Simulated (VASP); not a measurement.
Set up this calculation in VASP 6.6.1, as the native input.

```
Task                   : electric field gradients
Functional             : PBE
Potentials or basis    : VASP PAW PBE potentials, release 64 (Pt, S)
Cutoff                 : 400 eV
k mesh                 : 7 × 7 × 4
Occupations            : fermi-dirac, width 0.1 eV
Spin                   : no spin polarisation
Dipole correction      : no
Further INCAR settings : ALGO = Normal; EDIFF = 1e-08; NBANDS = 18
```

The structure of PtS2 lies in POSCAR:

```
PtS2
1.0
    3.5432000000      0.0000000000      0.0000000000
   -1.7716000000      3.0685012107      0.0000000000
    0.0000000000      0.0000000000      5.0388000000
Pt S
1 2
Direct
    0.0000000000      0.0000000000      0.0000000000
    0.3333330000      0.6666670000      0.2270000000
    0.6666670000      0.3333330000      0.7730000000
```

The input as run:

INCAR

```
ALGO = Normal
EDIFF = 1E-8
ENCUT = 400
GGA = PE
GGA_COMPAT = F
ISIF = 2
ISMEAR = -1
LASPH = T
LCHARG = F
LEFG = T
LREAL = F
LWAVE = F
NBANDS = 18
NELM = 120
PREC = Accurate
SIGMA = 0.1
```

KPOINTS

```
k-points
0
Gamma
  7 7 4
```

Potentials or basis: VASP PAW PBE potentials, release 64 (Pt, S).

Command:

```console
$ cat potpaw_PBE.64/Pt/POTCAR potpaw_PBE.64/S/POTCAR > POTCAR
$ mpirun -np 1 vasp_std > vasp.out
```

It gave:

| Quantity | Value |
| --- | --- |
| Pressure | 11.1 GPa |
| Largest force | 1.213 eV/Å |
| Band gap on the k mesh | 0.85 eV (least direct gap 1.02 eV) |
| Largest electric field gradient by atom | Pt +187.5; S -70.2 V/Å² |

Caveat: the cell stands under pressure; without QUAD_EFG the Cq values of the log hold for a quadrupole moment of 1 mb, not for the nuclei; spin-orbit coupling is left out, which moves the levels of the heavy elements; forces of over 1 eV/Å act on the atoms, so gaps and moduli don't describe the material at rest.

Wall time 15 s on 1 thread of Intel Xeon 8481C (shared host), peak memory 0.16 GiB.
